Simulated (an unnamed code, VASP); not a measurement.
# Two plane-wave programs on Hg

```xyz
1
Lattice="1.7290 0.9982 2.2280 -1.7290 0.9982 2.2280 0.0000 -1.9965 2.2280" Properties=species:S:1:pos:R:3 pbc="T T T"
Hg    1.7290    0.9982    2.2280
```

Alike in both runs: task relaxation of cell and atoms; functional PBEsol; k mesh 11 × 11 × 11; occupations fermi-dirac, width 0.1 eV; no spin polarisation.

|  | VASP | unnamed code |
| --- | --- | --- |
| version | VASP 6.6.1 | unnamed code |
| potentials or method | VASP PAW PBE potentials, release 64 (Hg) | plane waves (420 eV) with PAW, scalar-relativistic |
| plane-wave cutoff (eV) | 600 | 420 |
| valence electrons in the cell | 12 | 20 |

VASP gave:

```
relaxed volume (Å³/atom)                                                      : 24.16
relaxed length of the cell vector where the two differ most in proportion (Å) : 3.012
```

Problem. What did the unnamed code give for the same quantities?

Solution. Relaxed volume (Å³/atom): 23.89; relaxed length of the cell vector where the two differ most in proportion (Å): 3.001.

VASP's potentials were made for PBE, not for PBEsol, and the unnamed code warns of the same on its side. VASP's potentials hold 12 valence electrons a cell and the unnamed code's 20, so a difference there can come from the potentials and not from the codes.

Neither program's run includes spin-orbit coupling.
